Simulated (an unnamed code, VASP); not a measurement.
## Two plane-wave programs on CO2

Contents of POSCAR:

```
CO2
1.0
   -2.3898806764      4.3502109287      4.0466516692
    2.3898806764     -4.3502109287      4.0466516692
    2.3898806764      4.3502109287     -4.0466516692
C O
4 8
Direct
    0.9294151599      0.8448275440      0.0845876159
    0.7397600720      0.1551724560      0.5845876159
    0.0705848401      0.1551724560      0.9154123841
    0.2602399280      0.8448275440      0.4154123841
    0.1307005234      0.8807005234      0.2500000000
    0.8692994766      0.1192994766      0.7500000000
    0.7928299686      0.5000000000      0.7928299686
    0.2071700314      0.0000000000      0.7071700314
    0.2071700314      0.5000000000      0.2071700314
    0.7928299686      0.0000000000      0.2928299686
    0.0000000000      0.0000000000      0.0000000000
    0.5000000000      0.0000000000      0.5000000000
```

File INCAR.step1:

```
  ALGO = Normal
  EDIFF = 1E-4
  ENCUT = 520
  GGA = PE
  ISMEAR = 0
  LASPH = True
  LCHARG = False
  LREAL = False
  LWAVE = True
  NBANDS = 44
  NELM = 80
  PREC = Accurate
  SIGMA = 0.1
```

File INCAR.step2:

```
  ALGO = Normal
  EDIFF = 1E-6
  ENCUT = 520
  ISIF = 2
  ISMEAR = 0
  ISTART = 1
  LASPH = True
  LCHARG = False
  LMIXTAU = True
  LREAL = False
  LWAVE = False
  METAGGA = R2SCAN
  NBANDS = 44
  NELM = 80
  PREC = Accurate
  SIGMA = 0.1
```

File KPOINTS:

```
k-points
0
Gamma
  4 4 4
```

Input for the unnamed code:

```yaml
crystal:
  lattice:
    - [-2.3898806764, 4.3502109287, 4.0466516692]
    - [2.3898806764, -4.3502109287, 4.0466516692]
    - [2.3898806764, 4.3502109287, -4.0466516692]
  atoms:
    - { symbol: C, position: [0.9294151599, 0.844827544, 0.0845876159] }
    - { symbol: C, position: [0.739760072, 0.155172456, 0.5845876159] }
    - { symbol: C, position: [0.0705848401, 0.155172456, 0.9154123841] }
    - { symbol: C, position: [0.260239928, 0.844827544, 0.4154123841] }
    - { symbol: O, position: [0.1307005234, 0.8807005234, 0.25] }
    - { symbol: O, position: [0.8692994766, 0.1192994766, 0.75] }
    - { symbol: O, position: [0.7928299686, 0.5, 0.7928299686] }
    - { symbol: O, position: [0.2071700314, 0.0, 0.7071700314] }
    - { symbol: O, position: [0.2071700314, 0.5, 0.2071700314] }
    - { symbol: O, position: [0.7928299686, 0.0, 0.2928299686] }
    - { symbol: O, position: [0.0, 0.0, 0.0] }
    - { symbol: O, position: [0.5, 0.0, 0.5] }
basis:
  ecutwfc: 500
kpoints:
  mp_grid: { grid: [4, 4, 4] }
hamiltonian:
  xc: r2scan
scf:
  occupations: { method: gaussian, width: 0.1 }
output:
  forces: true
  stress: true
  eigenvalues: true
```

Alike in both runs: task single point; functional r2SCAN; k mesh 4 × 4 × 4; occupations gaussian, width 0.1 eV; no spin polarisation.

|  | VASP | unnamed code |
| --- | --- | --- |
| version | VASP 6.6.1 | unnamed code |
| potentials or method | VASP PAW PBE potentials, release 64 (C, O) | scalar-relativistic, plane waves, PAW |
| plane-wave cutoff (eV) | 520 | 500 |
| valence electrons in the cell | 64 | 64 |

VASP gave:

```
gap on the k mesh at the Fermi level (eV)                     : 2.11
least direct gap on the mesh (eV)                             : 2.11
pressure (GPa)                                                : -26.9
traceless stress, the component that is largest in VASP (GPa) : 5.19
rms of the force components (eV/Å)                            : 1.042
```

Which values does the unnamed code return?

gap on the k mesh at the Fermi level (eV): 2.15; least direct gap on the mesh (eV): 2.15; pressure (GPa): -27.6; traceless stress, the component that is largest in VASP (GPa): 5.24; rms of the force components (eV/Å): 1.063.

VASP's potentials were made for PBE, not for r2SCAN. Atom by atom the forces differ by 0.027 eV/Å (rms over components). With one functional, cell and mesh, what is left measures potentials, basis and numerics.

How long it took:

- unnamed code: 10 s of wall time on 2 threads of a virtual AMD Turin (Zen 5), started by `dft run input.yaml --threads 2 --pin off --max-ram 5120MiB --backend cpu --events-out ev --progress --plain --runs-dir out`.

Each run was timed once on a host shared with other jobs, which can slow it. A time includes anything else that the run computed. The unnamed code was a development build. These times show the scale of the cost.
